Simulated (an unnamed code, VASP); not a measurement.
## NaAg2I3: VASP beside the unnamed code

```
Na Ag I
1.0
     7.84902    0.00000    0.00000
    -3.92451    6.79745    0.00000
     0.00000    0.00000    4.20979
Na Ag I
1 2 3
Direct
  0.00000 0.00000 0.50000
  0.33333 0.66667 0.00000
  0.66667 0.33333 0.00000
  0.50000 0.00000 0.50000
  0.00000 0.50000 0.50000
  0.50000 0.50000 0.50000
```

Alike in both runs: functional PBE; k mesh 3 × 3 × 4; occupations gaussian, width 0.1 eV; no spin polarisation.

The unnamed code relaxed the structure, and its values are those at the end. VASP's run is a single point on that final structure, the one shown.

```csv
,VASP,unnamed code
version,VASP 6.6.1,unnamed code
potentials or method,"VASP PAW PBE potentials, release 64 (Na_pv, Ag, I)","scalar-relativistic, plane waves, PAW"
plane-wave cutoff (eV),520,420
valence electrons in the cell,50,98
```

```csv
,VASP,unnamed code,unnamed code less VASP
gap on the k mesh at the Fermi level (eV),0.10,0.10,0.000
least direct gap on the mesh (eV),0.10,0.10,0.000
pressure (GPa),0.1,0.1,+0.03
```

With one functional, cell and mesh, what is left measures potentials, basis and numerics. VASP's potentials hold 50 valence electrons a cell and the unnamed code's 98, so a difference there can come from the potentials and not from the codes.

Neither program's run includes spin-orbit coupling.

Run times:

- unnamed code: 27 s of wall time on 1 thread of an Arm Neoverse V2, started by `dft run input.yaml --threads 1 --pin off --max-ram 2560MiB --backend cpu --events-out ev --progress --plain --runs-dir out`.

Each time is that of a single run on a shared host, so it is rough. The unnamed code's time covers its whole relaxation, of 4 steps. The unnamed code was a development build.
